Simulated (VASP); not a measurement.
A run of VASP 6.6.1:

The input INCAR:

```
PREC = Accurate
ENCUT = 520
EDIFF = 1E-8
ISMEAR = -1
SIGMA = 0.05
LREAL = False
LASPH = True
NELM = 80
ALGO = Normal
ISIF = 2
LWAVE = False
LCHARG = False
GGA = PS
LEFG = True
NBANDS = 13
```

Contents of KPOINTS:

```
regular mesh
0
Gamma
  16 16 16
```

Contents of POSCAR:

```
Ru
1.0
    0.0000000000      1.9054056433      1.9054056433
    1.9054056433      0.0000000000      1.9054056433
    1.9054056433      1.9054056433      0.0000000000
Ru
1
Direct
    0.0000000000      0.0000000000      0.0000000000
```

Potentials or basis: VASP PAW PBE potentials, release 64 (Ru_pv).

The run is started by

```sh
$ cat potpaw_PBE.64/Ru_pv/POTCAR > POTCAR
$ mpirun -np 1 vasp_std > vasp.out
```

Hardware: 1 thread of Intel(R) Xeon(R) Platinum 8488C (Sapphire Rapids), with other jobs on the host.

Q: How long does it take, and how much memory?

A: It took 21 s on 1 thread of Intel(R) Xeon(R) Platinum 8488C (Sapphire Rapids) (shared host), peak memory 0.14 GiB. Counts: scf iterations 14, k points 145.
